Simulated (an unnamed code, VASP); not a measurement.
**CuOs12: VASP beside the unnamed code**

```
Os Cu
1.0
     5.48000    0.00000    0.00000
    -4.11000    7.11873    0.00000
     0.00000    0.00000    4.32646
Os Cu
12 1
Direct
  0.99492 0.98843 0.01431
  0.18344 0.21301 0.54673
  0.98901 0.29518 0.10858
  0.27110 0.64709 0.37071
  0.96918 0.66224 0.96726
  0.13432 0.88419 0.50912
  0.47682 0.96588 0.02077
  0.60551 0.17512 0.50494
  0.50599 0.31006 0.01165
  0.67342 0.53963 0.45670
  0.49621 0.63967 0.91666
  0.70116 0.90504 0.53089
  0.99181 0.42701 0.67037
```

Alike in both runs: functional PBEsol; k mesh 4 × 3 × 4; occupations gaussian, width 0.15 eV; no spin polarisation.

The unnamed code relaxed the structure, and its values are those at the end. VASP's run is a single point on that final structure, the one shown.

```csv
,VASP,unnamed code
version,VASP 6.6.1,unnamed code
potentials or method,"VASP PAW PBE potentials, release 64 (Os, Cu)","scalar-relativistic, plane waves, PAW"
plane-wave cutoff (eV),520,420
valence electrons in the cell,107,211
```

```csv
,VASP,unnamed code,unnamed code less VASP
rms of the force components (eV/Å),0.024,0.010,-0.0139
```

VASP's potentials were made for PBE, not for PBEsol. VASP's potentials hold 107 valence electrons a cell and the unnamed code's 211, so a difference there can come from the potentials and not from the codes.

The k mesh is coarse, so the values compare programs but aren't converged. Neither program's run includes spin-orbit coupling.

Run times:

- unnamed code: 164 s of wall time on 4 threads of an Arm Neoverse V2, started by `dft run input.yaml --threads 4 --pin off --max-ram 10240MiB --backend cpu --events-out ev --progress --plain --runs-dir out`.

Each run was timed once on a host shared with other jobs, which can slow it. The unnamed code's time covers its whole relaxation, of 14 steps. The unnamed code was a development build.
